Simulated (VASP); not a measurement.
# NaAl2O3 (P-62m) in VASP: relaxation of cell and atoms with PBE

Aim: the relaxation of cell and atoms of NaAl2O3 with PBE.

Program: VASP 6.6.1. These are calculated values, not measurements. Logs are shortened: lines on timing, memory, paths and dates and some standing lists are left out, and cuts for length are marked.

### Step 1. The cell of the first run

The structure is hexagonal, space group P-62m (No. 189). The conventional cell has a = 3.639 Å, b = 3.639 Å, c = 7.440 Å, α = 90.00°, β = 90.00°, γ = 120.00°. Within 1.9 Å of Na (site symmetry -62m) lie 3 O at 1.43 Å. Within 2.1 Å of Al (site symmetry 3m) lie 1 Al at 1.61 Å. O (site symmetry m2m) has 1 Na at 1.43 Å and 4 O at 1.94 Å within 2.0 Å.

The cell was generated, and may not be a known phase.

### Step 2. Relaxation of cell and atoms, PBE

INCAR

```
PREC = Accurate
ENCUT = 600
EDIFF = 1E-7
ISMEAR = 0
SIGMA = 0.2
LREAL = F
LASPH = T
NELM = 120
ALGO = Normal
ISIF = 3
LWAVE = F
LCHARG = F
GGA = PE
IBRION = 2
NSW = 36
EDIFFG = -0.08
GGA_COMPAT = F
NELMIN = 4
```

KPOINTS

```
Automatic mesh
0
Gamma
  5 5 2
```

POSCAR

```
NaAl2O3
1.0
    3.6394490200      0.0000000000      0.0000000000
   -1.8197245100      3.1518553000      0.0000000000
    0.0000000000      0.0000000000      7.4401089000
Na Al O
1 2 3
Direct
    0.0000000000      0.0000000000      0.5000000000
    0.0000000000      0.0000000000      0.8918290900
    0.0000000000      0.0000000000      0.1081709100
    0.3936854200      0.0000000000      0.5000000000
    0.0000000000      0.3936854200      0.5000000000
    0.6063145800      0.6063145800      0.5000000000
```

Potentials or basis: VASP PAW PBE potentials, release 64 (Na_pv, Al, O).

Run with:

```console
> cat potpaw_PBE.64/Na_pv/POTCAR potpaw_PBE.64/Al/POTCAR potpaw_PBE.64/O/POTCAR > POTCAR
> mpirun -np 1 vasp_std > vasp.out
```

OUTCAR:

```text
PREC = Accurate
   ENCUT = 600
   EDIFF = 1E-7
   ISMEAR = 0
   LREAL = F
   LASPH = T
   NELM = 120
   ISIF = 3
   GGA = PE
   IBRION = 2
   NSW = 36
   EDIFFG = -0.08
   NELMIN = 4

 ion  position               nearest neighbor table
   1  0.000  0.000  0.500-   5 1.43   6 1.43   4 1.43   6 2.21   5 2.21   4 2.21   3 2.92   2 2.92

   2  0.000  0.000  0.892-   3 1.61   1 2.92
   3  0.000  0.000  0.108-   2 1.61   1 2.92
   4  0.394  0.000  0.500-   1 1.43   6 1.94   5 1.94   5 1.94   6 1.94   1 2.21
   5  0.000  0.394  0.500-   1 1.43   4 1.94   4 1.94   6 1.94   6 1.94   1 2.21
   6  0.606  0.606  0.500-   1 1.43   4 1.94   4 1.94   5 1.94   5 1.94   1 2.21

 -----------------------------------------------------------------------------
|                                                                             |
|           W    W    AA    RRRRR   N    N  II  N    N   GGGG   !!!           |
|           W    W   A  A   R    R  NN   N  II  NN   N  G    G  !!!           |
|           W    W  A    A  R    R  N N  N  II  N N  N  G       !!!           |
|           W WW W  AAAAAA  RRRRR   N  N N  II  N  N N  G  GGG   !            |
|           WW  WW  A    A  R   R   N   NN  II  N   NN  G    G                |
|           W    W  A    A  R    R  N    N  II  N    N   GGGG   !!!           |
|                                                                             |
|     The distance between some ions is very small. Please check the          |
|     nearest-neighbor list in the OUTCAR file.                               |
|     I HOPE YOU KNOW WHAT YOU ARE DOING!                                     |
|                                                                             |
 -----------------------------------------------------------------------------

  LATTYP: Found a hexagonal cell.
 ALAT       =     3.6394490200
 C/A-ratio  =     2.0442954027

  Lattice vectors:

 A1 = (   3.6394490200,   0.0000000000,   0.0000000000)
 A2 = (  -1.8197245100,   3.1518553000,   0.0000000000)
 A3 = (   0.0000000000,   0.0000000000,   7.4401089000)

Analysis of symmetry for initial positions (statically):
=====================================================================
 Subroutine PRICEL returns:
 Original cell was already a primitive cell.

 Routine SETGRP: Setting up the symmetry group for a
 hexagonal supercell.

 Subroutine GETGRP returns: Found 12 space group operations
 (whereof 12 operations were pure point group operations)
 out of a pool of 24 trial point group operations.

The static configuration has the point symmetry D_3h.

Analysis of symmetry for dynamics (positions and initial velocities):
=====================================================================
 Subroutine PRICEL returns:
 Original cell was already a primitive cell.

 Routine SETGRP: Setting up the symmetry group for a
 hexagonal supercell.

 Subroutine GETGRP returns: Found 12 space group operations
 (whereof 12 operations were pure point group operations)
 out of a pool of 24 trial point group operations.

The dynamic configuration has the point symmetry D_3h.

 Subroutine INISYM returns: Found 12 space group operations
 (whereof 12 operations are pure point group operations),
 and found     1 'primitive' translations

----------------------------------------------------------------------------------------

                                     Primitive cell

  volume of cell :      85.3456

  direct lattice vectors                    reciprocal lattice vectors
     3.639449020  0.000000000  0.000000000     0.274766866  0.158636724  0.000000000
    -1.819724510  3.151855300  0.000000000     0.000000000  0.317273448  0.000000000
     0.000000000  0.000000000  7.440108900     0.000000000  0.000000000  0.134406635

  length of vectors
     3.639449020  3.639449014  7.440108900     0.317273448  0.317273448  0.134406635

  position of ions in fractional coordinates (direct lattice)
     0.000000000  0.000000000  0.500000000
     0.000000000  0.000000000  0.891829090
     0.000000000  0.000000000  0.108170910
     0.393685420  0.000000000  0.500000000
     0.000000000  0.393685420  0.500000000
     0.606314580  0.606314580  0.500000000

  ion indices of the primitive-cell ions
   primitive index   ion index
                 1           1
                 2           2
                 3           3
                 4           4
                 5           5
                 6           6

----------------------------------------------------------------------------------------

 KPOINTS: Automatic mesh

Automatic generation of k-mesh.
 Grid dimensions read from file:
 generate k-points for:    5    5    2

 Generating k-lattice:

  Cartesian coordinates                     Fractional coordinates (reciprocal lattice)
     0.054953373  0.031727345  0.000000000     0.200000000  0.000000000  0.000000000
     0.000000000  0.063454690  0.000000000     0.000000000  0.200000000  0.000000000
     0.000000000  0.000000000  0.067203317     0.000000000  0.000000000  0.500000000

  Length of vectors
     0.063454690  0.063454690  0.067203317

  Shift w.r.t. Gamma in fractional coordinates (k-lattice)
     0.000000000  0.000000000  0.000000000

 Subroutine IBZKPT returns following result:
 ===========================================

 Found     10 irreducible k-points:

 Following reciprocal coordinates:
            Coordinates               Weight
  0.000000  0.000000  0.000000      1.000000
  0.200000  0.000000  0.000000      6.000000
  0.400000  0.000000  0.000000      6.000000
  0.200000  0.200000  0.000000      6.000000
  0.400000  0.200000  0.000000      6.000000
  0.000000  0.000000  0.500000      1.000000
  0.200000  0.000000  0.500000      6.000000
  0.400000  0.000000  0.500000      6.000000
  0.200000  0.200000  0.500000      6.000000
  0.400000  0.200000  0.500000      6.000000
   k-points           NKPTS =     10   k-points in BZ     NKDIM =     10   number of bands    NBANDS=     19
   number of dos      NEDOS =    301   number of ions     NIONS =      6
   total plane-waves  NPLWV =  54000
   dimension x,y,z NGX =    30 NGY =   30 NGZ =   60
   dimension x,y,z NGXF=    60 NGYF=   60 NGZF=  120
   ions per type =               1   2   3
   NGX,Y,Z   is equivalent  to a cutoff of  13.70, 13.70, 13.41 a.u.
   NGXF,Y,Z  is equivalent  to a cutoff of  27.41, 27.41, 26.81 a.u.
 SYSTEM =  unknown system
   PREC   = accura    normal or accurate (medium, high low for compatibility)
   ISTART =      0    job   : 0-new  1-cont  2-samecut
   ICHARG =      2    charge: 1-file 2-atom 10-const
   ISPIN  =      1    spin polarized calculation?
   LNONCOLLINEAR =      F non collinear calculations
   LSORBIT =      F    spin-orbit coupling
   LASPH  =      T    aspherical Exc in radial PAW
   ENCUT  =  600.0 eV  44.10 Ry    6.64 a.u.   7.27  7.27 14.86*2*pi/ulx,y,z
   NELM   =    120;   NELMIN=  4; NELMDL= -5     # of ELM steps
   EDIFF  = 0.1E-06   stopping-criterion for ELM
   LREAL  =      F    real-space projection
   EDIFFG = -.8E-01   stopping-criterion for IOM
   NSW    =     36    number of steps for IOM
   IBRION =      2    ionic relax: 0-MD 1-quasi-New 2-CG
   NFREE  =      1    steps in history (QN), initial steepest desc. (CG)
   ISIF   =      3    stress and relaxation
   ISYM   =      2    0-nonsym 1-usesym 2-fastsym
   POTIM  = 0.5000    time-step for ionic-motion
   TEBEG  =    0.0;   TEEND  =   0.0 temperature during run
   PSTRESS=    0.0 pullay stress
   NELECT =      31.0000    total number of electrons
   NUPDOWN=      -1.0000    fix difference up-down
   EMIN   =  10.00;   EMAX   =-10.00  energy-range for DOS
   EFERMI =   0.00;   METHOD = LEGACY
   ISMEAR =     0;   SIGMA  =   0.20  broadening in eV -4-tet -1-fermi 0-gaus
   EFERMI_NEDOS =   21; number of points for ismear=-14 and -15
   IALGO  =     38    algorithm
   IMIX   =      4    mixing-type and parameters
     AMIX     =   0.40;   BMIX     =  1.00
     AMIX_MAG =   1.60;   BMIX_MAG =  1.00
  volume/ion in A,a.u.               =      14.22        95.99
  Fermi-wavevector in a.u.,A,eV,Ry     =   1.168069  2.207329 18.563573  1.364384
  Thomas-Fermi vector in A             =   2.304560
   LORBIT       =      0    0 simple, 1 ext, 2 COOP (PROOUT), +10 PAW based schemes
   GGA     = PE    functional components
   LHFCALC =     F    Hartree Fock is set to
   AEXX    =    0.0000 exact exchange contribution
   IVDW    =     0    specifies the selected vdW correction
   LEPSILON=     F    determine dielectric tensor
   LRPA    =     F    only Hartree local field effects (RPA)
 conjugate gradient relaxation of ions
 non-spin polarized calculation
 Gauss-broadening in eV      SIGMA  =   0.20
  energy-cutoff  :      600.00
  volume of cell :       85.35
 maximum number of plane-waves:      2879
 NGX is ok and might be reduce to    30

--------------------------------------- Ionic step        1  -------------------------------------------

 number of electron      30.9999990 magnetization

 Free energy of the ion-electron system (eV)
  ---------------------------------------------------
  ext. energy  EPLUGINS =         0.00000000
  ---------------------------------------------------
  free energy    TOTEN  =         3.13050909 eV

  energy without entropy =        3.18906205  energy(sigma->0) =        3.15978557

 E-fermi :   3.2754     XC(G=0):  -9.3666

 val. band max:        3.2052257289   @ k =   0.4000   0.0000   0.0000
 cond. band min:       3.4615011172   @ k =   0.4000   0.2000   0.5000
 fundamental gap:      0.2562753883
 Fermi energy:         3.2754276998

 k-point     1 :       0.0000    0.0000    0.0000
  band No.  band energies     occupation
      1     -21.2825      2.00000
      2     -21.2825      2.00000
      3     -18.7588      2.00000
      4     -17.7794      2.00000
      5     -11.2335      2.00000
      6     -11.2335      2.00000
[... 322 lines left out ...]
  FREE ENERGIE OF THE ION-ELECTRON SYSTEM (eV)
  ---------------------------------------------------
  free  energy   TOTEN  =       -11.6768247852 eV

  energy  without entropy=      -11.5281518943  energy(sigma->0) =      -11.60248834

 E-fermi :  -0.3726     XC(G=0):  -6.2477

 val. band max:       -0.4401232024   @ k =   0.4000   0.2000   0.5000
 cond. band min:      -0.3712979751   @ k =   0.2000   0.0000   0.0000
 fundamental gap:      0.0688252273
 Fermi energy:        -0.3725711771

 k-point     1 :       0.0000    0.0000    0.0000
  band No.  band energies     occupation
      1     -22.2237      2.00000
      2     -22.2237      2.00000
      3     -22.2071      2.00000
      4     -17.1899      2.00000
      5     -15.5445      2.00000
      6     -15.5445      2.00000
[... 197 lines left out ...]
      6     -15.8355      2.00000
[... 11 lines left out ...]
     18       0.4874      0.00000
     19       0.5497      0.00000

[... ionic steps 4 to 14 ...]

--------------------------------------- Ionic step       15  -------------------------------------------

 number of electron      30.9999986 magnetization

------------------------ aborting loop because EDIFF is reached ----------------------------------------
[... 75 lines left out ...]
--------------------------------------- Ionic step       17  -------------------------------------------

 number of electron      30.9999986 magnetization

 Free energy of the ion-electron system (eV)
  ---------------------------------------------------
  ext. energy  EPLUGINS =         0.00000000
  ---------------------------------------------------
  free energy    TOTEN  =       -17.95897341 eV

  energy without entropy =      -17.87163787  energy(sigma->0) =      -17.91530564

 E-fermi :   0.8341     XC(G=0):  -8.0038

 val. band max:        0.8225708790   @ k =   0.4000   0.2000   0.0000
 cond. band min:       0.9188074541   @ k =   0.2000   0.2000   0.0000
 fundamental gap:      0.0962365751
 Fermi energy:         0.8341482475

 k-point     1 :       0.0000    0.0000    0.0000
  band No.  band energies     occupation
      1     -20.4149      2.00000
      2     -20.1770      2.00000
      3     -20.1770      2.00000
      4     -17.6758      2.00000
      5     -14.2125      2.00000
      6     -14.2125      2.00000
[... 242 lines left out ...]
  FREE ENERGIE OF THE ION-ELECTRON SYSTEM (eV)
  ---------------------------------------------------
  free  energy   TOTEN  =       -17.9589734064 eV

  energy  without entropy=      -17.8716378663  energy(sigma->0) =      -17.91530564

 reached required accuracy - stopping structural energy minimisation
```

Run time: 9.1 min. Hardware: 1 thread of Intel Xeon 8481C, shared host; peak memory 0.23 GiB.

Results:

| Item | Value |
| --- | --- |
| Free energy | -17.9590 eV |
| Relaxed volume | 20.89 Å³/atom |
| Relaxed cell | a = 4.221 Å, b = 4.221 Å, c = 8.122 Å, α = 90.00°, β = 90.00°, γ = 120.00° |
| Space group after relaxing (to 0.1 Å) | P6/mmm (No. 191) |
| Energy gained by relaxing | 3514.9 meV/atom |
| Ionic steps | 17 |
| Pressure after relaxing | 0.1 GPa |
| Largest force after relaxing | 0.027 eV/Å |
| Band gap on the k mesh | zero (an odd number of electrons rules out a gap without spin polarisation) |

Forces on the atoms (eV/Å):
```
Na   0.000  0.000  0.000
Al   0.000  0.000 -0.004
Al   0.000  0.000  0.004
O    0.027  0.000  0.000
O   -0.014  0.023  0.000
O   -0.014 -0.023  0.000
```

The path:
| step | energy change (eV) | largest force (eV/Å) | pressure (GPa) | volume (Å³) |
| --- | --- | --- | --- | --- |
| 1 | 0.0000 | 26.1862 | 83.91 | 85.35 |
| 2 | -12.5598 | 7.7460 | 1.34 | 214.38 |
| 3 | -14.8073 | 6.3566 | 0.97 | 195.79 |
| 4 | -16.1172 | 5.5362 | 0.71 | 183.17 |
| 5 | -20.3676 | 2.2706 | 3.05 | 125.81 |
| 6 | -20.1573 | 0.5031 | 13.19 | 104.27 |
| 7 | -20.5865 | 1.4321 | 5.24 | 118.01 |
| 8 | -20.6153 | 1.0506 | 6.29 | 115.22 |
| 9 | -20.6127 | 1.1413 | 6.02 | 115.88 |
| 10 | -21.0190 | 0.3856 | -0.15 | 127.32 |
| 11 | -21.0239 | 0.3549 | -0.78 | 128.95 |
| 12 | -21.0495 | 0.3283 | -0.46 | 127.55 |
| 13 | -21.0742 | 0.2196 | 0.48 | 124.10 |
| 14 | -21.0744 | 0.2331 | 0.38 | 124.42 |
| 15 | -21.0832 | 0.1372 | 0.11 | 125.01 |
| 16 | -21.0863 | 0.0806 | -0.14 | 125.61 |
| 17 | -21.0895 | 0.0271 | 0.07 | 125.33 |

Final structure:
```cif
data_structure
_symmetry_space_group_name_H-M 'P 1'
_symmetry_Int_Tables_number 1
_cell_length_a 4.2213
_cell_length_b 4.2213
_cell_length_c 8.1217
_cell_angle_alpha 90.000
_cell_angle_beta 90.000
_cell_angle_gamma 120.000
_cell_volume 125.33
loop_
_atom_site_label
_atom_site_type_symbol
_atom_site_fract_x
_atom_site_fract_y
_atom_site_fract_z
_atom_site_occupancy
Na1 Na 0.00000 0.00000 0.50000 1
Al1 Al 0.00000 0.00000 0.82956 1
Al2 Al 0.00000 0.00000 0.17044 1
O1 O 0.49925 0.00000 0.50000 1
O2 O 0.00000 0.49925 0.50000 1
O3 O 0.50075 0.50075 0.50000 1
```

Caveat: the k points lie up to 0.39 Å⁻¹ apart in the final cell, too coarse for converged energies and pressures of a metal; the volume moved by over 15 % at a fixed basis, so the end points are rough; an odd number of electrons without spin polarisation forces a metal; a magnetic or distorted state may lie lower.

The gap in the log of VASP goes by the Fermi energy; the results here count the filled bands.